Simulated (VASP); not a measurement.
# GaAs (F-43m) in VASP: single point with PBE

Aim: the single point of GaAs with PBE.

Program: VASP 6.6.1. These are calculated values, not measurements. Logs are shortened: lines on timing, memory, paths and dates and some standing lists are left out, and cuts for length are marked.

## (1) The cell of the first run

The structure is cubic, space group F-43m (No. 216). The conventional cell has a = 5.746 Å, b = 5.746 Å, c = 5.746 Å, α = 90.00°, β = 90.00°, γ = 90.00°. Within 3.3 Å of Ga (site symmetry -43m) lie 4 As at 2.49 Å. Within 3.3 Å of As (site symmetry -43m) lie 4 Ga at 2.49 Å.

## (2) Single point, PBE

INCAR reads:

```
SYSTEM = GaAs
  PREC = Accurate
  ENCUT = 500
  EDIFF = 1E-6
  ISMEAR = 0
  SIGMA = 0.02
  LREAL = .False.
  LASPH = .True.
  NELM = 120
  ALGO = Normal
  ISIF = 2
  LWAVE = .False.
  LCHARG = .True.
  GGA = PE
  LELF = .True.
  LVHAR = .True.
  NBANDS = 16
  GGA_COMPAT = .False.
```

KPOINTS reads:

```
Automatic mesh
0
Gamma
  12 12 12
  0 0 0
```

POSCAR reads:

```
GaAs
1.0
    0.0000000000      2.8729562186      2.8729562186
    2.8729562186      0.0000000000      2.8729562186
    2.8729562186      2.8729562186      0.0000000000
Ga As
1 1
Direct
    0.0000000000      0.0000000000      0.0000000000
    0.2500000000      0.2500000000      0.2500000000
```

Potentials or basis: VASP PAW PBE potentials, release 64 (Ga_d, As).

Command:

```
> cat potpaw_PBE.64/Ga_d/POTCAR potpaw_PBE.64/As/POTCAR > POTCAR
> mpirun -np 1 vasp_std > vasp.out
```

OUTCAR:

```text
SYSTEM = GaAs
   PREC = Accurate
   ENCUT = 500
   EDIFF = 1E-6
   ISMEAR = 0
   LREAL = .False.
   LASPH = .True.
   NELM = 120
   ISIF = 2
   GGA = PE

 ion  position               nearest neighbor table
   1  0.000  0.000  0.000-   2 2.49   2 2.49   2 2.49   2 2.49
   2  0.250  0.250  0.250-   1 2.49   1 2.49   1 2.49   1 2.49

  LATTYP: Found a face centered cubic cell.
 ALAT       =     5.7459124372

  Lattice vectors:

 A1 = (   0.0000000000,   2.8729562186,   2.8729562186)
 A2 = (   2.8729562186,   0.0000000000,   2.8729562186)
 A3 = (   2.8729562186,   2.8729562186,   0.0000000000)

Analysis of symmetry for initial positions (statically):
=====================================================================
 Subroutine PRICEL returns:
 Original cell was already a primitive cell.

 Routine SETGRP: Setting up the symmetry group for a
 face centered cubic supercell.

 Subroutine GETGRP returns: Found 24 space group operations
 (whereof 24 operations were pure point group operations)
 out of a pool of 48 trial point group operations.

The static configuration has the point symmetry T_d .

Analysis of symmetry for dynamics (positions and initial velocities):
=====================================================================
 Subroutine PRICEL returns:
 Original cell was already a primitive cell.

 Routine SETGRP: Setting up the symmetry group for a
 face centered cubic supercell.

 Subroutine GETGRP returns: Found 24 space group operations
 (whereof 24 operations were pure point group operations)
 out of a pool of 48 trial point group operations.

The dynamic configuration has the point symmetry T_d .

 Subroutine INISYM returns: Found 24 space group operations
 (whereof 24 operations are pure point group operations),
 and found     1 'primitive' translations

----------------------------------------------------------------------------------------

                                     Primitive cell

  volume of cell :      47.4261

  direct lattice vectors                    reciprocal lattice vectors
     0.000000000  2.872956219  2.872956219    -0.174036763  0.174036763  0.174036763
     2.872956219  0.000000000  2.872956219     0.174036763 -0.174036763  0.174036763
     2.872956219  2.872956219  0.000000000     0.174036763  0.174036763 -0.174036763

  length of vectors
     4.062973648  4.062973648  4.062973648     0.301440516  0.301440516  0.301440516

  position of ions in fractional coordinates (direct lattice)
     0.000000000  0.000000000  0.000000000
     0.250000000  0.250000000  0.250000000

  ion indices of the primitive-cell ions
   primitive index   ion index
                 1           1
                 2           2

----------------------------------------------------------------------------------------

 KPOINTS: Automatic mesh

Automatic generation of k-mesh.
 Grid dimensions read from file:
 generate k-points for:   12   12   12

 Generating k-lattice:

  Cartesian coordinates                     Fractional coordinates (reciprocal lattice)
    -0.014503064  0.014503064  0.014503064     0.083333333  0.000000000  0.000000000
     0.014503064 -0.014503064  0.014503064     0.000000000  0.083333333  0.000000000
     0.014503064  0.014503064 -0.014503064     0.000000000  0.000000000  0.083333333

  Length of vectors
     0.025120043  0.025120043  0.025120043

  Shift w.r.t. Gamma in fractional coordinates (k-lattice)
     0.000000000  0.000000000  0.000000000

 Subroutine IBZKPT returns following result:
 ===========================================

 Found     72 irreducible k-points:

 Following reciprocal coordinates:
            Coordinates               Weight
  0.000000  0.000000  0.000000      1.000000
  0.083333  0.000000  0.000000      8.000000
  0.166667  0.000000  0.000000      8.000000
  0.250000  0.000000  0.000000      8.000000
  0.333333  0.000000  0.000000      8.000000
  0.416667  0.000000  0.000000      8.000000
[... 16 lines left out ...]
  0.500000  0.166667  0.000000     24.000000
 -0.416667  0.166667  0.000000     24.000000
 [... further k-points ...]
   k-points           NKPTS =     72   k-points in BZ     NKDIM =     72   number of bands    NBANDS=     16
   number of dos      NEDOS =    301   number of ions     NIONS =      2
   total plane-waves  NPLWV =  27000
   dimension x,y,z NGX =    30 NGY =   30 NGZ =   30
   dimension x,y,z NGXF=    60 NGYF=   60 NGZF=   60
   ions per type =               1   1
   NGX,Y,Z   is equivalent  to a cutoff of  12.28, 12.28, 12.28 a.u.
   NGXF,Y,Z  is equivalent  to a cutoff of  24.55, 24.55, 24.55 a.u.
 SYSTEM =  GaAs
   PREC   = accura    normal or accurate (medium, high low for compatibility)
   ISTART =      0    job   : 0-new  1-cont  2-samecut
   ICHARG =      2    charge: 1-file 2-atom 10-const
   ISPIN  =      1    spin polarized calculation?
   LNONCOLLINEAR =      F non collinear calculations
   LSORBIT =      F    spin-orbit coupling
   LASPH  =      T    aspherical Exc in radial PAW
   ENCUT  =  500.0 eV  36.75 Ry    6.06 a.u.   7.41  7.41  7.41*2*pi/ulx,y,z
   NELM   =    120;   NELMIN=  2; NELMDL= -5     # of ELM steps
   EDIFF  = 0.1E-05   stopping-criterion for ELM
   LREAL  =      F    real-space projection
[... 7 lines left out ...]
   TEBEG  =    0.0;   TEEND  =   0.0 temperature during run
   PSTRESS=    0.0 pullay stress
   NELECT =      18.0000    total number of electrons
   NUPDOWN=      -1.0000    fix difference up-down
   EMIN   =  10.00;   EMAX   =-10.00  energy-range for DOS
   EFERMI =   0.00;   METHOD = LEGACY
   ISMEAR =     0;   SIGMA  =   0.02  broadening in eV -4-tet -1-fermi 0-gaus
   EFERMI_NEDOS =   21; number of points for ismear=-14 and -15
   IALGO  =     38    algorithm
   IMIX   =      4    mixing-type and parameters
     AMIX     =   0.40;   BMIX     =  1.00
     AMIX_MAG =   1.60;   BMIX_MAG =  1.00
  volume/ion in A,a.u.               =      23.71       160.02
  Fermi-wavevector in a.u.,A,eV,Ry     =   1.185296  2.239884 19.115173  1.404926
  Thomas-Fermi vector in A             =   2.321492
   LORBIT       =      0    0 simple, 1 ext, 2 COOP (PROOUT), +10 PAW based schemes
   GGA     = PE    functional components
   LHFCALC =     F    Hartree Fock is set to
   AEXX    =    0.0000 exact exchange contribution
   IVDW    =     0    specifies the selected vdW correction
   LEPSILON=     F    determine dielectric tensor
   LRPA    =     F    only Hartree local field effects (RPA)
 non-spin polarized calculation
 Gauss-broadening in eV      SIGMA  =   0.02
  energy-cutoff  :      500.00
  volume of cell :       47.43
 maximum number of plane-waves:      1243
 NGX is ok and might be reduce to    30

 number of electron      17.9999987 magnetization

 Free energy of the ion-electron system (eV)
  ---------------------------------------------------
  ext. energy  EPLUGINS =         0.00000000
  ---------------------------------------------------
  free energy    TOTEN  =        -8.27618040 eV

  energy without entropy =       -8.27618040  energy(sigma->0) =       -8.27618040

 E-fermi :   3.5695     XC(G=0):  -9.3718

 val. band max:        3.4865026045   @ k =   0.0000   0.0000   0.0000
 cond. band min:       3.6478282399   @ k =   0.0000   0.0000   0.0000
 fundamental gap:      0.1613256353
 Fermi energy:         3.5694859836

 k-point     1 :       0.0000    0.0000    0.0000
  band No.  band energies     occupation
      1     -11.2387      2.00000
      2     -11.2387      2.00000
      3     -11.2387      2.00000
      4     -11.1707      2.00000
      5     -11.1707      2.00000
      6      -8.9012      2.00000
[... 8 lines left out ...]
     15      13.4898      0.00000
     16      13.4898      0.00000

 k-point     2 :       0.0833    0.0000    0.0000
  band No.  band energies     occupation
      1     -11.2436      2.00000
      2     -11.2373      2.00000
      3     -11.2373      2.00000
      4     -11.1708      2.00000
      5     -11.1708      2.00000
      6      -8.8251      2.00000
[... 8 lines left out ...]
     15      12.9890      0.00000
     16      12.9890      0.00000

 k-point     3 :       0.1667    0.0000    0.0000
  band No.  band energies     occupation
      1     -11.2565      2.00000
      2     -11.2337      2.00000
      3     -11.2337      2.00000
      4     -11.1708      2.00000
      5     -11.1708      2.00000
      6      -8.6035      2.00000
[... 8 lines left out ...]
     15      12.4670      0.00000
     16      12.4670      0.00000

 k-point     4 :       0.2500    0.0000    0.0000
  band No.  band energies     occupation
      1     -11.2731      2.00000
      2     -11.2292      2.00000
      3     -11.2292      2.00000
      4     -11.1704      2.00000
      5     -11.1704      2.00000
      6      -8.2586      2.00000
[... 8 lines left out ...]
     15      12.4416      0.00000
     16      12.4416      0.00000

 k-point     5 :       0.3333    0.0000    0.0000
  band No.  band energies     occupation
      1     -11.2887      2.00000
      2     -11.2253      2.00000
      3     -11.2253      2.00000
      4     -11.1693      2.00000
      5     -11.1693      2.00000
      6      -7.8396      2.00000
[... 8 lines left out ...]
     15      13.0367      0.00000
     16      13.0367      0.00000

 k-point     6 :       0.4167    0.0000    0.0000
  band No.  band energies     occupation
      1     -11.2996      2.00000
      2     -11.2230      2.00000
      3     -11.2230      2.00000
      4     -11.1680      2.00000
      5     -11.1680      2.00000
      6      -7.4527      2.00000
[... 8 lines left out ...]
     15      14.1233      0.00000
     16      14.1233      0.00000
[... 267 lines left out ...]
 k-point    21 :       0.3333    0.1667    0.0000
  band No.  band energies     occupation
      1     -11.2920      2.00000
      2     -11.2214      2.00000
      3     -11.2193      2.00000
      4     -11.1773      2.00000
      5     -11.1659      2.00000
      6      -7.8824      2.00000
[... 8 lines left out ...]
     15      14.0693      0.00000
     16      14.2549      0.00000

 k-point    22 :       0.4167    0.1667    0.0000
  band No.  band energies     occupation
      1     -11.3021      2.00000
      2     -11.2195      2.00000
      3     -11.2164      2.00000
      4     -11.1761      2.00000
      5     -11.1655      2.00000
      6      -7.4767      2.00000
[... 8 lines left out ...]
     15      14.1851      0.00000
     16      15.0621      0.00000

 k-point    23 :       0.5000    0.1667    0.0000
  band No.  band energies     occupation
      1     -11.3077      2.00000
      2     -11.2187      2.00000
      3     -11.2154      2.00000
      4     -11.1737      2.00000
      5     -11.1662      2.00000
      6      -7.1588      2.00000
[... 8 lines left out ...]
     15      14.7582      0.00000
     16      15.1459      0.00000

 k-point    24 :      -0.4167    0.1667    0.0000
  band No.  band energies     occupation
      1     -11.3077      2.00000
      2     -11.2189      2.00000
      3     -11.2162      2.00000
      4     -11.1712      2.00000
      5     -11.1683      2.00000
      6      -7.1083      2.00000
[... 8 lines left out ...]
     15      13.7013      0.00000
     16      14.4071      0.00000

 [... further k-points ...]

------------------------ aborting loop because EDIFF is reached ----------------------------------------

  FORCE on cell =-STRESS in cart. coord.  units (eV):
  Direction    XX          YY          ZZ          XY          YZ          ZX
  --------------------------------------------------------------------------------------
  -------------------------------------------------------------------------------------
  Total        0.0385103      0.0385103      0.0385103     -0.0000000     -0.0000000     -0.0000000
  in kB        1.3009787      1.3009787      1.3009787     -0.0000000     -0.0000000     -0.0000000
  external PRESSURE =       1.3009787 kB  Pullay stress =       0.0000000 kB

 VOLUME and BASIS-vectors are now :
 -----------------------------------------------------------------------------
  energy-cutoff  :      500.00
  volume of cell :       47.43
      direct lattice vectors                 reciprocal lattice vectors
     0.000000000  2.872956219  2.872956219    -0.174036763  0.174036763  0.174036763
     2.872956219  0.000000000  2.872956219     0.174036763 -0.174036763  0.174036763
     2.872956219  2.872956219  0.000000000     0.174036763  0.174036763 -0.174036763

 POSITION                                       TOTAL-FORCE (eV/Angst)
 -----------------------------------------------------------------------------------
      0.00000      0.00000      0.00000         0.000000     -0.000000     -0.000000
      1.43648      1.43648      1.43648        -0.000000      0.000000      0.000000
 -----------------------------------------------------------------------------------
    total drift:                                0.000000      0.000000      0.000000

  FREE ENERGIE OF THE ION-ELECTRON SYSTEM (eV)
  ---------------------------------------------------
  free  energy   TOTEN  =        -8.2761803998 eV

  energy  without entropy=       -8.2761803998  energy(sigma->0) =       -8.27618040
```

Wall time 43 s (1 thread of Intel Xeon (Emerald Rapids), shared host); peak memory 0.2 GiB.

What came out:

```
Free energy            : -8.2762 eV
Pressure               : 0.1 GPa
Band gap on the k mesh : 0.16 eV
```

Levels at points of the mesh, in eV from the valence-band top:
```csv
k point,band 7,band 8,band 9,band 10,band 11,band 12
"(0.00, 0.00, 0.00)",0.00,0.00,0.00,0.16,3.72,3.72
"(0.50, 0.00, 0.00)",-6.38,-1.07,-1.07,0.87,4.62,4.62
"(0.50, 0.50, 0.00)",-6.60,-2.51,-2.51,1.55,1.68,9.79
```

Caveat: semilocal functionals underestimate gaps, and a narrow one can read as zero.
